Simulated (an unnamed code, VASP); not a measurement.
One calculation of P, two programs

The input INCAR:

```
SYSTEM = P
PREC = Accurate
ENCUT = 600
EDIFF = 1E-6
ISMEAR = 0
SIGMA = 0.05
LREAL = .FALSE.
LASPH = .TRUE.
NELM = 80
ALGO = Normal
ISIF = 3
LWAVE = .FALSE.
LCHARG = .FALSE.
GGA = PE
IVDW = 12
IBRION = 2
NSW = 80
EDIFFG = -0.03
```

The input KPOINTS:

```
Automatic mesh
0
G
  6 6 4
  0 0 0
```

File POSCAR:

```
P
1.0
    1.6582000000     -5.2420000000      0.0000000000
    1.6582000000      5.2420000000      0.0000000000
    0.0000000000      0.0000000000      4.3793000000
P
4
Direct
    0.8983800000      0.1016200000      0.0806800000
    0.6016200000      0.3983800000      0.5806800000
    0.1016200000      0.8983800000      0.9193200000
    0.3983800000      0.6016200000      0.4193200000
```

Input for the unnamed code:

```yaml
crystal:
  lattice:
    - [1.6582, -5.242, 0.0]
    - [1.6582, 5.242, 0.0]
    - [0.0, 0.0, 4.3793]
  atoms:
    - { symbol: P, position: [0.89838, 0.10162, 0.08068] }
    - { symbol: P, position: [0.60162, 0.39838, 0.58068] }
    - { symbol: P, position: [0.10162, 0.89838, 0.91932] }
    - { symbol: P, position: [0.39838, 0.60162, 0.41932] }
basis:
  ecutwfc: 420
  ecutrho_ratio: 4
kpoints:
  mp_grid: { grid: [6, 6, 4] }
hamiltonian:
  xc: pbe
  dispersion: d3bj
scf:
  occupations: { method: gaussian, width: 0.05 }
output:
  forces: true
  stress: true
  eigenvalues: true
relax:
  f_tol: 0.03
  max_steps: 60
  cell: { stress_tol: 0.3 }
```

Alike in both runs: task relaxation of cell and atoms; functional PBE; dispersion D3(BJ); k mesh 6 × 6 × 4; occupations gaussian, width 0.05 eV; no spin polarisation.

|  | VASP | unnamed code |
| --- | --- | --- |
| version | VASP 6.6.1 | unnamed code |
| potentials or method | VASP PAW PBE potentials, release 64 (P) | scalar-relativistic, plane waves, PAW |
| plane-wave cutoff (eV) | 600 | 420 |
| valence electrons in the cell | 20 | 20 |

```tsv
	VASP	unnamed code	unnamed code less VASP
gap on the k mesh at the Fermi level, each at its own relaxed structure (eV)	none	none	-
relaxed volume (Å³/atom)	17.47	17.29	-0.177
relaxed length of the cell vector where the two differ most in proportion (Å)	4.123	4.078	-0.0452
```

A gap of «none» marks a metal or a gap that the smearing closes.

Run times:

|  | unnamed code | VASP |
| --- | --- | --- |
| wall time | 8.2 s | not given |
| run on | 2 threads | 1 core |
| processor | Arm Neoverse V2 | Intel Xeon 8259CL |
| launch command | `dft run input.yaml --threads 2 --pin off --max-ram 5120MiB --backend cpu --events-out ev --progress --plain --runs-dir out` | `mpirun -np 1 vasp_std > vasp.out` |

Each time is that of a single run on a shared host, so it is rough. The unnamed code's time covers its whole relaxation, of 6 steps. The unnamed code was a development build. These times show the scale of the cost.
